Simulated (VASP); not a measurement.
Input of a VASP 6.6.1 run:

INCAR

```
PREC = Accurate
ENCUT = 500
EDIFF = 1E-6
ISMEAR = 0
SIGMA = 0.1
LREAL = F
LASPH = T
NELM = 120
ALGO = Normal
ISIF = 2
LWAVE = F
LCHARG = F
GGA = PE
NBANDS = 16
GGA_COMPAT = F
```

KPOINTS

```
regular mesh
0
Gamma
  10 10 8
```

File POSCAR:

```
Si
1.0
    4.0740339396      0.0000000000      0.0000000000
    0.0000000000      4.0740339396      0.0000000000
    0.0000000000      0.0000000000      5.2468314471
Si
4
Direct
    0.0000000000      0.0000000000      0.0000000000
    0.0000000000      0.5000000000      0.2500000000
    0.5000000000      0.5000000000      0.5000000000
    0.5000000000      1.0000000000      0.7500000000
```

Potentials or basis: VASP PAW PBE potentials, release 64 (Si).

Run with:

```sh
$ cat potpaw_PBE.64/Si/POTCAR > POTCAR
$ mpirun -np 1 vasp_std > vasp.out
```

What does it give for the band gap on the k mesh?

Zero (bands 8 and 9 overlap by 0.18 eV).

Predict the pressure.

-5.1 GPa.

Stress tensor (GPa, compression positive):
```
-7.57  0.00  0.00
 0.00 -7.57  0.00
 0.00  0.00 -0.04
```

Caveat: the stress differs along the axes, from -8 to -0 GPa; semilocal functionals underestimate gaps, and a narrow one can read as zero.

Run time: the PBE single point behind this (4 atoms in its input) took 79 s on one MPI rank of Intel Xeon 8481C. The host was shared, so the time is rough.
